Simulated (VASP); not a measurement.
Here is a VASP 6.6.1 calculation.

INCAR

```
SYSTEM = Pd2Pt2S
PREC = Accurate
ENCUT = 400
EDIFF = 1E-6
ISMEAR = -1
SIGMA = 0.05
LREAL = .FALSE.
LASPH = .TRUE.
NELM = 120
ALGO = Normal
ISIF = 2
LWAVE = .FALSE.
LCHARG = .TRUE.
LDIPOL = .TRUE.
IDIPOL = 3
DIPOL = 0.5 0.5 0.500
GGA = PS
LELF = .TRUE.
LVHAR = .TRUE.
LVACPOTAV = .TRUE.
NBANDS = 31
GGA_COMPAT = .FALSE.
NELMDL = -8
```

Contents of KPOINTS:

```
Automatic mesh
0
G
  7 7 1
  0 0 0
```

File POSCAR:

```
Pd2Pt2S
1.0
    2.7668000000      0.0000000000      0.0000000000
   -1.3834000000      2.3961200000      0.0000000000
    0.0000000000      0.0000000000     23.8405550000
Pd Pt S
2 2 1
Direct
    0.0000000000      0.0000000000      0.3082981919
    0.6666673622      0.3333347245      0.4995844266
    0.3333336811      0.6666673622      0.4039413093
    0.0000010434      0.0000020867      0.5952275440
    0.0000010434      0.0000020867      0.6917018081
```

Potentials or basis: VASP PAW PBE potentials, release 64 (Pd, Pt, S).

Launch:

```console
$ cat potpaw_PBE.64/Pd/POTCAR potpaw_PBE.64/Pt/POTCAR potpaw_PBE.64/S/POTCAR > POTCAR
$ mpirun -np 1 vasp_std > vasp.out
```

**Question.** What does it give for the band gap on the k mesh?

**Answer.** Zero (bands 23 and 24 overlap by 0.56 eV).

**Question.** What does it give for the largest force?

**Answer.** 0.696 eV/Å.

Forces in eV/Å, atoms in the order of the input:
```
Pd   0.000  0.000  0.023
Pd   0.000  0.000  0.022
Pt   0.000  0.000  0.157
Pt   0.000  0.000  0.494
S    0.000  0.000 -0.696
```

Caveat: the k points lie up to 0.37 Å⁻¹ apart, too coarse for converged energies and pressures of a metal; the PAW data sets were made with another functional, which shifts forces and pressure a little; spin-orbit coupling is left out, which moves the levels of the heavy elements.

Cost: the PBEsol single point behind this (5 atoms in its input) needed 74 s on one MPI rank of Intel Xeon Platinum 8488C (Sapphire Rapids). The host was shared with other jobs, which can slow a run.
